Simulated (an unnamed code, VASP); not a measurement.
# SnP4: VASP beside the unnamed code

```
Sn P
1.0
    -3.39982    3.39982    2.10613
     3.39982   -3.39982    2.10613
     3.39982    3.39982   -2.10613
Sn P
1 4
Direct
  0.00000 0.00000 0.00000
  0.59984 0.80104 0.40088
  0.40016 0.19896 0.59912
  0.80104 0.40016 0.20120
  0.19896 0.59984 0.79880
```

Change from the starting cell: species swapped into the HoAu4 type (I4/m, No. 87).

Alike in both runs: task relaxation of cell and atoms; functional PBE; k mesh 6 × 6 × 6; occupations gaussian, width 0.1 eV; no spin polarisation.

|  | VASP | unnamed code |
| --- | --- | --- |
| version | VASP 6.6.1 | unnamed code |
| potentials or method | VASP PAW PBE potentials, release 64 (Sn_d, P) | scalar-relativistic, plane waves, PAW |
| plane-wave cutoff (eV) | 600 | 420 |
| valence electrons in the cell | 34 | 34 |

The unnamed code gave:

* gap on the k mesh at the Fermi level, each at its own relaxed structure (eV): none
* relaxed volume (Å³/atom): 20.09
* relaxed length of the cell vector where the two differ most in proportion (Å): 5.304

Problem. Estimate VASP's values.

Solution. gap on the k mesh at the Fermi level, each at its own relaxed structure (eV): none; relaxed volume (Å³/atom): 20.48; relaxed length of the cell vector where the two differ most in proportion (Å): 5.347.

A gap of «none» marks a metal or a gap that the smearing closes.

How long it took:

|  | VASP | unnamed code |
| --- | --- | --- |
| wall time | not given | 192 s |
| run on | 1 core | 1 thread |
| processor | virtual AMD Turin | Intel Xeon at 2.5 GHz (Skylake/Cascade Lake) |
| launch command | `mpirun -np 1 vasp_std > vasp.out` | `dft run input.yaml --threads 1 --pin off --max-ram 2560MiB --backend cpu --events-out ev --progress --plain --runs-dir out` |

Each time is that of a single run on a host shared with other jobs, which can slow it. The unnamed code's time covers its whole relaxation, of 14 steps. The unnamed code was a development build.
